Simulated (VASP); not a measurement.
# TiC (Fm-3m) in VASP: settings compared, part 2 of 3

VASP 6.6.1. The steps go on from the part before.

## 3. Single point, PBEsol

This run uses another cell than the first one, of 9.90 Å³/atom.

Input file INCAR:

```
PREC = Accurate
ENCUT = 600
EDIFF = 1E-6
ISMEAR = -1
SIGMA = 0.15
LREAL = F
LASPH = T
NELM = 120
ALGO = Normal
ISIF = 2
LWAVE = F
LCHARG = F
GGA = PS
NBANDS = 15
GGA_COMPAT = F
```

Input file KPOINTS:

```
Automatic mesh
0
Gamma
  12 12 12
```

Input file POSCAR:

```
TiC
1.0
    0.0000000000      2.1468771658      2.1468771658
    2.1468771658      0.0000000000      2.1468771658
    2.1468771658      2.1468771658      0.0000000000
Ti C
1 1
Direct
    0.0000000000      0.0000000000      0.0000000000
    0.5000000000      0.5000000000      0.5000000000
```

Potentials or basis: VASP PAW PBE potentials, release 64 (Ti_sv, C).

The run is started by

```sh
> cat potpaw_PBE.64/Ti_sv/POTCAR potpaw_PBE.64/C/POTCAR > POTCAR
> mpirun -np 1 vasp_std > vasp.out
```

OUTCAR:

```text
PREC = Accurate
   ENCUT = 600
   EDIFF = 1E-6
   ISMEAR = -1
   LREAL = F
   LASPH = T
   NELM = 120
   ISIF = 2
   GGA = PS

 ion  position               nearest neighbor table
   1  0.000  0.000  0.000-   2 2.15   2 2.15   2 2.15   2 2.15   2 2.15   2 2.15
   2  0.500  0.500  0.500-   1 2.15   1 2.15   1 2.15   1 2.15   1 2.15   1 2.15

  LATTYP: Found a face centered cubic cell.
 ALAT       =     4.2937543316

  Lattice vectors:

 A1 = (   0.0000000000,   2.1468771658,   2.1468771658)
 A2 = (   2.1468771658,   0.0000000000,   2.1468771658)
 A3 = (   2.1468771658,   2.1468771658,   0.0000000000)

Analysis of symmetry for initial positions (statically):
=====================================================================
 Subroutine PRICEL returns:
 Original cell was already a primitive cell.

 Routine SETGRP: Setting up the symmetry group for a
 face centered cubic supercell.

 Subroutine GETGRP returns: Found 48 space group operations
 (whereof 48 operations were pure point group operations)
 out of a pool of 48 trial point group operations.

The static configuration has the point symmetry O_h .

Analysis of symmetry for dynamics (positions and initial velocities):
=====================================================================
 Subroutine PRICEL returns:
 Original cell was already a primitive cell.

 Routine SETGRP: Setting up the symmetry group for a
 face centered cubic supercell.

 Subroutine GETGRP returns: Found 48 space group operations
 (whereof 48 operations were pure point group operations)
 out of a pool of 48 trial point group operations.

The dynamic configuration has the point symmetry O_h .

 Subroutine INISYM returns: Found 48 space group operations
 (whereof 48 operations are pure point group operations),
 and found     1 'primitive' translations

----------------------------------------------------------------------------------------

                                     Primitive cell

  volume of cell :      19.7903

  direct lattice vectors                    reciprocal lattice vectors
     0.000000000  2.146877166  2.146877166    -0.232896417  0.232896417  0.232896417
     2.146877166  0.000000000  2.146877166     0.232896417 -0.232896417  0.232896417
     2.146877166  2.146877166  0.000000000     0.232896417  0.232896417 -0.232896417

  length of vectors
     3.036142805  3.036142805  3.036142805     0.403388427  0.403388427  0.403388427

  position of ions in fractional coordinates (direct lattice)
     0.000000000  0.000000000  0.000000000
     0.500000000  0.500000000  0.500000000

  ion indices of the primitive-cell ions
   primitive index   ion index
                 1           1
                 2           2

----------------------------------------------------------------------------------------

 KPOINTS: Automatic mesh

Automatic generation of k-mesh.
 Grid dimensions read from file:
 generate k-points for:   12   12   12

 Generating k-lattice:

  Cartesian coordinates                     Fractional coordinates (reciprocal lattice)
    -0.019408035  0.019408035  0.019408035     0.083333333  0.000000000  0.000000000
     0.019408035 -0.019408035  0.019408035     0.000000000  0.083333333  0.000000000
     0.019408035  0.019408035 -0.019408035     0.000000000  0.000000000  0.083333333

  Length of vectors
     0.033615702  0.033615702  0.033615702

  Shift w.r.t. Gamma in fractional coordinates (k-lattice)
     0.000000000  0.000000000  0.000000000

 Subroutine IBZKPT returns following result:
 ===========================================

 Found     72 irreducible k-points:

 Following reciprocal coordinates:
            Coordinates               Weight
  0.000000  0.000000  0.000000      1.000000
  0.083333  0.000000  0.000000      8.000000
  0.166667  0.000000  0.000000      8.000000
  0.250000  0.000000  0.000000      8.000000
  0.333333  0.000000  0.000000      8.000000
  0.416667  0.000000  0.000000      8.000000
[... 16 lines left out ...]
  0.500000  0.166667  0.000000     24.000000
 -0.416667  0.166667  0.000000     24.000000
 [... further k-points ...]
   k-points           NKPTS =     72   k-points in BZ     NKDIM =     72   number of bands    NBANDS=     15
   number of dos      NEDOS =    301   number of ions     NIONS =      2
   total plane-waves  NPLWV =  13824
   dimension x,y,z NGX =    24 NGY =   24 NGZ =   24
   dimension x,y,z NGXF=    48 NGYF=   48 NGZF=   48
   ions per type =               1   1
   NGX,Y,Z   is equivalent  to a cutoff of  13.14, 13.14, 13.14 a.u.
   NGXF,Y,Z  is equivalent  to a cutoff of  26.28, 26.28, 26.28 a.u.
 SYSTEM =  unknown system
   PREC   = accura    normal or accurate (medium, high low for compatibility)
   ISTART =      0    job   : 0-new  1-cont  2-samecut
   ICHARG =      2    charge: 1-file 2-atom 10-const
   ISPIN  =      1    spin polarized calculation?
   LNONCOLLINEAR =      F non collinear calculations
   LSORBIT =      F    spin-orbit coupling
   LASPH  =      T    aspherical Exc in radial PAW
   ENCUT  =  600.0 eV  44.10 Ry    6.64 a.u.   6.06  6.06  6.06*2*pi/ulx,y,z
   NELM   =    120;   NELMIN=  2; NELMDL= -5     # of ELM steps
   EDIFF  = 0.1E-05   stopping-criterion for ELM
   LREAL  =      F    real-space projection
   EDIFFG = 0.1E-04   stopping-criterion for IOM
   NSW    =      0    number of steps for IOM
   IBRION =     -1    ionic relax: 0-MD 1-quasi-New 2-CG
   NFREE  =      0    steps in history (QN), initial steepest desc. (CG)
   ISIF   =      2    stress and relaxation
   ISYM   =      2    0-nonsym 1-usesym 2-fastsym
   POTIM  = 0.5000    time-step for ionic-motion
   TEBEG  =    0.0;   TEEND  =   0.0 temperature during run
   PSTRESS=    0.0 pullay stress
   NELECT =      16.0000    total number of electrons
   NUPDOWN=      -1.0000    fix difference up-down
   EMIN   =  10.00;   EMAX   =-10.00  energy-range for DOS
   EFERMI =   0.00;   METHOD = LEGACY
   ISMEAR =    -1;   SIGMA  =   0.15  broadening in eV -4-tet -1-fermi 0-gaus
   EFERMI_NEDOS =   21; number of points for ismear=-14 and -15
   IALGO  =     38    algorithm
   IMIX   =      4    mixing-type and parameters
     AMIX     =   0.40;   BMIX     =  1.00
     AMIX_MAG =   1.60;   BMIX_MAG =  1.00
  volume/ion in A,a.u.               =       9.90        66.78
  Fermi-wavevector in a.u.,A,eV,Ry     =   1.525098  2.882017 31.646098  2.325923
  Thomas-Fermi vector in A             =   2.633314
   LORBIT       =      0    0 simple, 1 ext, 2 COOP (PROOUT), +10 PAW based schemes
   GGA     = PS    functional components
   LHFCALC =     F    Hartree Fock is set to
   AEXX    =    0.0000 exact exchange contribution
   IVDW    =     0    specifies the selected vdW correction
   LEPSILON=     F    determine dielectric tensor
   LRPA    =     F    only Hartree local field effects (RPA)
 non-spin polarized calculation
  energy-cutoff  :      600.00
  volume of cell :       19.79
 maximum number of plane-waves:       684
   NGX = 13   NGY = 13   NGZ = 13

 number of electron      16.0000003 magnetization

 Free energy of the ion-electron system (eV)
  ---------------------------------------------------
  ext. energy  EPLUGINS =         0.00000000
  ---------------------------------------------------
  free energy    TOTEN  =       -19.81400846 eV

  energy without entropy =      -19.78963618  energy(sigma->0) =      -19.80182232

 E-fermi :   9.6013     XC(G=0): -12.9966

 val. band max:        9.5687704335   @ k =   0.0833   0.0000   0.0000
 cond. band min:       9.6093323115   @ k =   0.5000   0.5000   0.0000
 fundamental gap:      0.0405618781
 Fermi energy:         9.6012991633

 k-point     1 :       0.0000    0.0000    0.0000
  band No.  band energies     occupation
      1     -46.6396      2.00000
      2     -22.7523      2.00000
      3     -22.7523      2.00000
      4     -22.7523      2.00000
      5      -2.8784      2.00000
      6      10.2855      0.02068
      7      10.2855      0.02068
      8      10.2855      0.02068
      9      11.3473      0.00002
     10      11.3473      0.00002
     11      11.3473      0.00002
     12      11.3952      0.00001
     13      11.3952      0.00001
     14      20.4773      0.00000
     15      23.6431      0.00000
[... 397 lines left out ...]
 k-point    24 :      -0.4167    0.1667    0.0000
  band No.  band energies     occupation
      1     -46.5469      2.00000
      2     -23.2545      2.00000
      3     -22.9071      2.00000
      4     -22.8261      2.00000
      5       0.5242      2.00000
      6       4.2603      2.00000
      7       6.5994      2.00000
      8       6.8846      2.00000
      9      12.4396      0.00000
     10      12.5077      0.00000
     11      13.6118      0.00000
     12      16.5100      0.00000
     13      17.5086      0.00000
     14      19.8117      0.00000
     15      24.1129      0.00000

 [... further k-points ...]
[... 5 lines left out ...]
  --------------------------------------------------------------------------------------
  -------------------------------------------------------------------------------------
  Total        0.0199854      0.0199854      0.0199854      0.0000000      0.0000000     -0.0000000
  in kB        1.6179769      1.6179769      1.6179769      0.0000000      0.0000000     -0.0000000
  external PRESSURE =       1.6179769 kB  Pullay stress =       0.0000000 kB

 VOLUME and BASIS-vectors are now :
 -----------------------------------------------------------------------------
  energy-cutoff  :      600.00
  volume of cell :       19.79
      direct lattice vectors                 reciprocal lattice vectors
     0.000000000  2.146877166  2.146877166    -0.232896417  0.232896417  0.232896417
     2.146877166  0.000000000  2.146877166     0.232896417 -0.232896417  0.232896417
     2.146877166  2.146877166  0.000000000     0.232896417  0.232896417 -0.232896417

 POSITION                                       TOTAL-FORCE (eV/Angst)
 -----------------------------------------------------------------------------------
      0.00000      0.00000      0.00000         0.000000      0.000000      0.000000
      2.14688      2.14688      2.14688         0.000000      0.000000      0.000000
 -----------------------------------------------------------------------------------
    total drift:                                0.000000     -0.000000     -0.000000

  FREE ENERGIE OF THE ION-ELECTRON SYSTEM (eV)
  ---------------------------------------------------
  free  energy   TOTEN  =       -19.8140084563 eV

  energy  without entropy=      -19.7896361798  energy(sigma->0) =      -19.80182232
```

OSZICAR:

```text
N       E                     dE             d eps       ncg     rms          rms(c)
DAV:   1     0.126023779315E+03    0.12602E+03   -0.87040E+03  2168   0.142E+03
DAV:   2    -0.168156788049E+02   -0.14284E+03   -0.13382E+03  2314   0.356E+02
DAV:   3    -0.248988399319E+02   -0.80832E+01   -0.79103E+01  2772   0.806E+01
DAV:   4    -0.251570257126E+02   -0.25819E+00   -0.25797E+00  2661   0.133E+01
DAV:   5    -0.251628208812E+02   -0.57952E-02   -0.57922E-02  2791   0.182E+00    0.190E+01
DAV:   6    -0.203414047415E+02    0.48214E+01   -0.10996E+01  3076   0.561E+01    0.656E+00
DAV:   7    -0.198507924778E+02    0.49061E+00   -0.18681E+00  2560   0.192E+01    0.517E+00
DAV:   8    -0.198168706647E+02    0.33922E-01   -0.11598E-01  2450   0.423E+00    0.268E+00
DAV:   9    -0.198181959544E+02   -0.13253E-02   -0.71169E-02  2812   0.304E+00    0.907E-01
DAV:  10    -0.198154016646E+02    0.27943E-02   -0.92743E-03  2768   0.141E+00    0.581E-01
DAV:  11    -0.198140407319E+02    0.13609E-02   -0.27323E-03  2496   0.754E-01    0.796E-02
DAV:  12    -0.198140130949E+02    0.27637E-04   -0.23560E-04  2475   0.172E-01    0.299E-02
DAV:  13    -0.198140087179E+02    0.43770E-05   -0.11510E-05  2699   0.319E-02    0.363E-03
DAV:  14    -0.198140084563E+02    0.26161E-06   -0.54106E-07  1780   0.111E-02
   1 F= -.19814008E+02 E0= -.19801822E+02  d E =-.243723E-01
```

Run time: 12 s. Hardware: 1 thread of Intel Xeon 8481C, shared host; peak memory 0.16 GiB.

Results:

```
Free energy            : -19.8140 eV
Pressure               : 0.2 GPa
Band gap on the k mesh : zero (bands 8 and 9 overlap by 1.09 eV)
```

Caveat: the PAW data sets were made with another functional, which shifts forces and pressure a little.

## 4. Relaxation of cell and atoms, PBEsol

Input file INCAR:

```
SYSTEM = TiC
ALGO = Normal
EDIFF = 1E-7
EDIFFG = -0.05
ENCUT = 600
GGA = PS
GGA_COMPAT = .FALSE.
IBRION = 2
ISIF = 3
ISMEAR = -1
LASPH = .TRUE.
LCHARG = .FALSE.
LREAL = .FALSE.
LWAVE = .FALSE.
NELM = 120
NELMIN = 4
NSW = 80
PREC = Accurate
SIGMA = 0.15
```

Input file KPOINTS:

```
k-points
0
G
  12 12 12
  0 0 0
```

Input file POSCAR:

```
TiC
1.0
    0.0000000000      2.1593000000      2.1593000000
    2.1593000000      0.0000000000      2.1593000000
    2.1593000000      2.1593000000      0.0000000000
Ti C
1 1
Direct
    0.0000000000      0.0000000000      0.0000000000
    0.5000000000      0.5000000000      0.5000000000
```

The run is started by

```sh
> cat potpaw_PBE.64/Ti_sv/POTCAR potpaw_PBE.64/C/POTCAR > POTCAR
> mpirun -np 1 vasp_std > vasp.out
```

Wall time 40 s (1 thread of Intel Xeon 8481C, shared host); peak memory 0.16 GiB.

The run converged. Its results:

```yaml
Free_energy: -19.8145 eV
Relaxed_volume: 9.90 Å³/atom
Relaxed_cell: a = 3.037 Å, b = 3.037 Å, c = 3.037 Å, α = 60.00°, β = 60.00°, γ = 60.00°
Space_group_after_relaxing_to_0.1_Å: Fm-3m (No. 225)
Energy_gained_by_relaxing: 2.3 meV/atom
Ionic_steps: 3
Pressure_after_relaxing: 0.0 GPa
Band_gap_on_the_k_mesh: zero (bands 8 and 9 overlap by 1.09 eV)
```

The path:
| step | energy change (eV) | largest force (eV/Å) | pressure (GPa) | volume (Å³) |
| --- | --- | --- | --- | --- |
| 1 | 0.0000 | 0.0000 | -4.31 | 20.14 |
| 2 | 0.0040 | 0.0000 | 6.28 | 19.36 |
| 3 | -0.0046 | 0.0000 | -0.02 | 19.80 |

Final structure:
```yaml
crystal:
  lattice:
    - [0.00000, 2.14730, 2.14730]
    - [2.14730, 0.00000, 2.14730]
    - [2.14730, 2.14730, 0.00000]
  atoms:
    - { symbol: Ti, position: [0.00000, 0.00000, 0.00000] }
    - { symbol: C, position: [0.50000, 0.50000, 0.50000] }
```

Levels at points of the mesh, in eV from the Fermi level:
```csv
k point,band 6,band 7,band 8,band 9,band 10,band 11
"(0.00, 0.00, 0.00)",0.68,0.68,0.68,1.75,1.75,1.75
"(0.50, 0.00, 0.00)",-5.98,-2.97,-2.97,3.03,3.03,4.27
"(0.50, 0.50, 0.00)",-3.45,-1.74,0.01,0.01,2.84,3.66
```

Caveat: the PAW data sets were made with another functional, which shifts forces and pressure a little.

(Part 2 of 3 ends here.)

The gap in the log of VASP goes by the Fermi energy; the results here count the filled bands.